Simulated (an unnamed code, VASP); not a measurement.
This is a calculation of MgSe for the unnamed code.

The input input.yaml:

```yaml
crystal:
  lattice:
    - [0.0, 2.7435501949, 2.7435501949]
    - [2.7435501949, 0.0, 2.7435501949]
    - [2.7435501949, 2.7435501949, 0.0]
  atoms:
    - { symbol: Se, position: [0.5, 0.5, 0.5] }
    - { symbol: Mg, position: [0.0, 0.0, 0.0] }
hamiltonian:
  xc: pbesol
  pseudopotentials: { kind: paw }
kpoints:
  mp_grid: { grid: [8, 8, 8] }
scf:
  occupations: { method: fermi_dirac, width: 0.05 }
output:
  forces: true
  stress: true
  eigenvalues: true
```

Potentials or basis: unnamed-code PAW.

Launch:

```console
$ dft run input.yaml --threads 2 --pin off --max-ram 5632MiB --backend cpu --events-out ev --progress --plain --runs-dir out
```

Q: Translate it to VASP 6.6.1. Potentials there: VASP PAW PBE potentials, release 64 (Se, Mg).

A: As run (the cutoff follows the program's own potentials):

Contents of INCAR:

```
SYSTEM = MgSe
PREC = Accurate ; ENCUT = 600
EDIFF = 1E-6 ; ISMEAR = -1
SIGMA = 0.05 ; LREAL = .FALSE.
LASPH = .TRUE. ; NELM = 120
ALGO = Normal ; ISIF = 2
LWAVE = .FALSE. ; LCHARG = .FALSE.
GGA = PS ; NBANDS = 11
GGA_COMPAT = .FALSE.
```

Contents of KPOINTS:

```
Automatic mesh
0
G
  8 8 8
  0 0 0
```

File POSCAR:

```
MgSe
1.0
    0.0000000000      2.7435501949      2.7435501949
    2.7435501949      0.0000000000      2.7435501949
    2.7435501949      2.7435501949      0.0000000000
Se Mg
1 1
Direct
    0.5000000000      0.5000000000      0.5000000000
    0.0000000000      0.0000000000      0.0000000000
```

Potentials or basis: VASP PAW PBE potentials, release 64 (Se, Mg).

Command:

```sh
$ cat potpaw_PBE.64/Se/POTCAR potpaw_PBE.64/Mg/POTCAR > POTCAR
$ mpirun -np 1 vasp_std > vasp.out
```

Both were run:

|  | VASP | unnamed code | unnamed code less VASP |
| --- | --- | --- | --- |
| gap on the k mesh at the Fermi level (eV) | 1.73 | 1.74 | +0.013 |
| least direct gap on the mesh (eV) | 2.37 | 2.37 | 0.000 |
| pressure (GPa) | -1.3 | -1.3 | +0.06 |

VASP's potentials were made for PBE, not for PBEsol. VASP's potentials hold 8 valence electrons a cell and the unnamed code's 26, so a difference there can come from the potentials and not from the codes.

How long it took:

|  | unnamed code | VASP |
| --- | --- | --- |
| wall time | 0.33 s | not given |
| run on | 2 threads | 1 core |
| processor | AMD EPYC 9R45 (Zen 5) | Intel Xeon 8259CL |
| launch command | `dft run input.yaml --threads 2 --pin off --max-ram 5632MiB --backend cpu --events-out ev --progress --plain --runs-dir out` | `mpirun -np 1 vasp_std > vasp.out` |

Each run was timed once on a shared host, so it is rough. A run may also have computed things that aren't shown. The unnamed code was a development build.
